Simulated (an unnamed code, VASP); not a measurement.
**CO2: VASP beside the unnamed code**

```
C O
1.0
     8.70659    0.00000    0.00000
     0.00000    8.70659    0.00000
     0.00000    0.00000    8.70659
C O
10 20
Direct
  0.05928 0.13164 0.54202
  0.01467 0.33366 0.16062
  0.59671 0.99202 0.05287
  0.95670 0.69682 0.74292
  0.26522 0.12835 0.92533
  0.67810 0.33867 0.74324
  0.55337 0.70094 0.51996
  0.95299 0.88835 0.14424
  0.35972 0.65576 0.96619
  0.20250 0.59914 0.38009
  0.95672 0.15745 0.62454
  0.16171 0.10645 0.45947
  0.92782 0.25196 0.22136
  0.10158 0.41577 0.09936
  0.63869 0.03662 0.17191
  0.55365 0.94626 0.93411
  0.90207 0.60700 0.82632
  0.01012 0.78636 0.65874
  0.25659 0.09326 0.05460
  0.27411 0.16480 0.79672
  0.68258 0.28004 0.86371
  0.67246 0.39755 0.62291
  0.64413 0.71961 0.42335
  0.46241 0.68264 0.61709
  0.96758 0.84759 0.27096
  0.93755 0.92792 0.01683
  0.46974 0.58944 0.00437
  0.24940 0.72190 0.92796
  0.27955 0.68542 0.31212
  0.12610 0.51160 0.44711
```

Alike in both runs: functional PBEsol; k mesh 1 × 1 × 1; occupations fermi-dirac, width 0.05 eV; no spin polarisation.

The unnamed code relaxed the structure, and its values are those at the end. VASP's run is a single point on that final structure, the one shown.

|  | VASP | unnamed code |
| --- | --- | --- |
| version | VASP 6.6.1 | unnamed code |
| potentials or method | VASP PAW PBE potentials, release 64 (C_h, O_h) | scalar-relativistic, plane waves, PAW |
| plane-wave cutoff (eV) | 1000 | 420 |
| valence electrons in the cell | 160 | 160 |

The unnamed code gave:

- rms of the force components (eV/Å): 0.023

Estimate VASP's values.

rms of the force components (eV/Å): 0.039.

VASP's potentials were made for PBE, not for PBEsol. With one functional, cell and mesh, what is left measures potentials, basis and numerics.

Time and hardware:

|  | VASP | unnamed code |
| --- | --- | --- |
| wall time | not given | 47 s |
| run on | 1 core | 1 thread |
| processor | Intel Xeon Platinum 8488C (Sapphire Rapids) | AMD EPYC 7B13 (Zen 3) |
| launch command | `mpirun -np 1 vasp_gam > vasp.out` | `dft run input.yaml --threads 1 --pin off --max-ram 3072MiB --backend cpu --events-out ev --progress --plain --runs-dir out` |

Each run was timed once on a host shared with other jobs, which can slow it. The unnamed code's time covers its whole relaxation, of 14 steps. The unnamed code was a development build.
